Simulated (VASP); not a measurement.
Runs of VASP 6.6.1 on CuI. The structure is that of space group Fm-3m (No. 225), or close to it. The cells are those of the table. 

| level | cell | k mesh | gap on the mesh (eV) | pressure (GPa) |
| --- | --- | --- | --- | --- |
| PBE | a = 4.139 Å, angles 60.0°, 2 atoms | 6 × 6 × 6 | none | (a) |
| r2SCAN | a = 4.039 Å, angles 60.0°, 2 atoms | 8 × 8 × 8 | none | -0.1 |
| r2SCAN | a = 4.118 Å, angles 60.0°, 2 atoms | 6 × 6 × 6 | - | -2.6 |
| PBE | a = 4.059 Å, angles 60.0°, 2 atoms | 6 × 6 × 6 | none | -0.2 |
| PBE | a = 3.976 Å, angles 60.0°, 2 atoms | 6 × 6 × 6 | none | (b) |

Alike in all rows: task single point; potentials or basis VASP PAW PBE potentials, release 64 (Cu, I); no spin polarisation; cutoff (eV) 520; smearing fermi-dirac 0.02 eV.

Q: Fill in the values left out.

A: (a) -2.4; (b) 3.3.

Caveats: spin-orbit coupling is left out, which moves the levels of the heavy elements; semilocal functionals often make such compounds metallic where correlation or magnetic order opens a gap, which also shifts bond lengths; the PAW data sets were made with another functional, which shifts forces and pressure a little (some runs).

A k mesh can miss the band edges, and the runs leave out spin-orbit coupling on I.

A gap of «none» marks levels without a gap at the run's occupations.

Wall times with 2 atoms in the input: PBE single point (3 runs), 11 to 16 s each; r2SCAN single point (2 runs), 42 to 93 s each. They ran on one MPI rank of Intel Xeon Platinum 8259CL (Skylake/Cascade Lake). Launch command: `mpirun -np 1 vasp_std > vasp.out`. The times give a sense of scale, and aren't a controlled comparison. The hosts were shared, so the times are rough.
